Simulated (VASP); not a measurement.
Set up this calculation in VASP 6.6.1, as the native input.

| Item | Value |
| --- | --- |
| Task | single point |
| Functional | PBE |
| Potentials or basis | VASP PAW PBE potentials, release 64 (Pb_d, Te) |
| Cutoff | 500 eV |
| k mesh | 6 × 6 × 4 |
| Occupations | gaussian, width 0.02 eV |
| Spin | no spin polarisation |
| Dipole correction | no |
| Further INCAR settings | ALGO = Normal; EDIFF = 1e-06; NBANDS = 28 |

The structure of TePb lies in POSCAR:

```
TePb
1.0
    4.6456710732      0.0000000000      0.0000000000
    0.0000000000      4.6456710732      0.0000000000
    0.0000000000      0.0000000000      6.5699709960
Pb Te
2 2
Direct
    0.0000000000      0.0000000000      0.0000000000
    0.5000000000      0.5000000000      0.5000000000
    0.5000000000      0.5000000000      0.0000000000
    0.0000000000      0.0000000000      0.5000000000
```

The input as run:

INCAR

```
SYSTEM = TePb
PREC     = Accurate       ! precision mode
ENCUT    = 500            ! plane-wave cutoff, eV
EDIFF    = 1E-6           ! SCF threshold, eV
ISMEAR   = 0              ! smearing method
SIGMA    = 0.02           ! smearing width, eV
LREAL    = .FALSE.        ! projectors in reciprocal space
LASPH    = .TRUE.         ! aspherical terms in the spheres
NELM     = 120            ! most SCF steps
ALGO     = Normal         ! electronic algorithm
ISIF     = 2              ! what is computed and relaxed
LWAVE    = .FALSE.        ! write WAVECAR
LCHARG   = .FALSE.        ! write CHGCAR
GGA      = PE             ! functional
NBANDS   = 28             ! bands
GGA_COMPAT= .FALSE.
```

KPOINTS

```
Automatic mesh
0
G
  6 6 4
  0 0 0
```

Potentials or basis: VASP PAW PBE potentials, release 64 (Pb_d, Te).

Command:

```sh
$ cat potpaw_PBE.64/Pb_d/POTCAR potpaw_PBE.64/Te/POTCAR > POTCAR
$ mpirun -np 1 vasp_std > vasp.out
```

Results of the run:

```
Pressure               : -0.1 GPa
Band gap on the k mesh : 0.83 eV
```

Caveat: spin-orbit coupling is left out, which moves the levels of the heavy elements.

Wall time 94 s on 1 thread of Intel Xeon 8481C, with other jobs on the host, peak memory 0.29 GiB.
